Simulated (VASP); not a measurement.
Input of a VASP 6.6.1 run:

File INCAR:

```
ALGO = Normal
EDIFF = 1E-6
ENCUT = 500
GGA = PS
GGA_COMPAT = F
ISIF = 2
ISMEAR = -1
LASPH = T
LCHARG = F
LREAL = F
LWAVE = F
NBANDS = 18
NELM = 120
PREC = Accurate
SIGMA = 0.15
```

Contents of KPOINTS:

```
k-points
0
Gamma
  4 4 4
```

POSCAR

```
Br
1.0
    5.7086660000      0.0000000000      0.0000000000
    0.0000000000      5.7086660000      0.0000000000
    0.0000000000      0.0000000000      5.7086660000
Br
3
Direct
    0.5000000000      0.0000000000      0.5000000000
    0.0000000000      0.5000000000      0.5000000000
    0.5000000000      0.5000000000      0.0000000000
```

Potentials or basis: VASP PAW PBE potentials, release 64 (Br).

Run with:

```sh
$ cat potpaw_PBE.64/Br/POTCAR > POTCAR
$ mpirun -np 1 vasp_std > vasp.out
```

**Question.** Estimate the pressure.

**Answer.** -2.1 GPa.

**Question.** Estimate the band gap on the k mesh.

**Answer.** Zero (an odd number of electrons rules out a gap without spin polarisation).

Caveat: the PAW data sets were made with another functional, which shifts forces and pressure a little; an odd number of electrons without spin polarisation forces a metal; a magnetic or distorted state may lie lower.

The PBEsol single point behind this (3 atoms in its input) took 19 s of wall time on one MPI rank of Intel Xeon Platinum 8559C (Emerald Rapids). The host was shared with other jobs, which can slow a run.
